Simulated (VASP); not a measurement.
Runs of VASP 6.6.1 on GaAs. The structure is that of space group F-43m (No. 216), or close to it. The cells are those of the table. 

```csv
task,cell,gap on the mesh (eV),pressure (GPa)
relaxation of cell and atoms,"relaxed to 16 GPa from a = 3.962 Å, angles 60.0°, 2 atoms",0.97,16.0
relaxation of cell and atoms,"relaxed to 20 GPa from a = 3.962 Å, angles 60.0°, 2 atoms",0.91,20.0
single point,"a = 3.766 Å, angles 60.0°, 2 atoms",(a),16.6
single point,"a = 3.962 Å, angles 60.0°, 2 atoms",0.54,(b)
relaxation of cell and atoms,"relaxed to 4 GPa from a = 3.962 Å, angles 60.0°, 2 atoms",0.88,4.0
```

Alike in all rows: level LDA; potentials or basis VASP PAW LDA potentials, release 64 (Ga_d, As); no spin polarisation; k mesh 12 × 12 × 12; cutoff (eV) 500; smearing gaussian 0.01 eV.

Task: Fill in the values left out.

Result: (a) 0.96; (b) 0.3.

Caveats: the cell is relaxed towards a set pressure, so the run minimises the enthalpy, not the energy (at least some runs); the cell stands under pressure (at least some runs); semilocal functionals underestimate gaps, and a narrow one can read as zero (at least some runs).

A k mesh can miss the band edges, and the runs leave out spin-orbit coupling on As, Ga.

Wall-clock times with 2 atoms in the input: LDA single point (2 runs), 50 to 76 s each; LDA cell relaxation (3 runs), 2.4 to 4 min each. They ran on one MPI rank of Intel Xeon (Emerald Rapids) or Intel Xeon 8481C. Launch command: `mpirun -np 1 vasp_std > vasp.out`. This isn't a like-for-like benchmark. The hosts were shared with other jobs.
